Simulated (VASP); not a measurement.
Here is a VASP 6.6.1 calculation.

The input INCAR:

```
SYSTEM = K2Pt
PREC = Accurate
ENCUT = 520
EDIFF = 1E-6
ISMEAR = 0
SIGMA = 0.05
LREAL = .False.
LASPH = .True.
NELM = 60
ALGO = Normal
ISIF = 2
LWAVE = .False.
LCHARG = .False.
GGA = CA
NBANDS = 21
```

The input KPOINTS:

```
regular mesh
0
Gamma
  6 6 6
  0 0 0
```

File POSCAR:

```
K2Pt
1.0
    0.0000000000      3.7814631400      3.7814631400
    3.7814631400      0.0000000000      3.7814631400
    3.7814631400      3.7814631400      0.0000000000
K Pt
2 1
Direct
    0.7500000000      0.7500000000      0.7500000000
    0.2500000000      0.2500000000      0.2500000000
    0.0000000000      0.0000000000      0.0000000000
```

Potentials or basis: VASP PAW LDA potentials, release 64 (K_sv, Pt).

Command:

```bash
$ cat potpaw_LDA.64/K_sv/POTCAR potpaw_LDA.64/Pt/POTCAR > POTCAR
$ mpirun -np 1 vasp_std > vasp.out
```

(1) Predict the pressure.

(2) Predict the band gap on the k mesh.

## Answers

(1) -1.8 GPa.

(2) 1.32 eV (least direct gap 1.39 eV).

Caveat: spin-orbit coupling is left out, which moves the levels of the heavy elements.

The LDA single point behind this (3 atoms in its input) took 34 s on one MPI rank of Intel Xeon Platinum 8259CL (Skylake/Cascade Lake). The host was shared with other jobs.
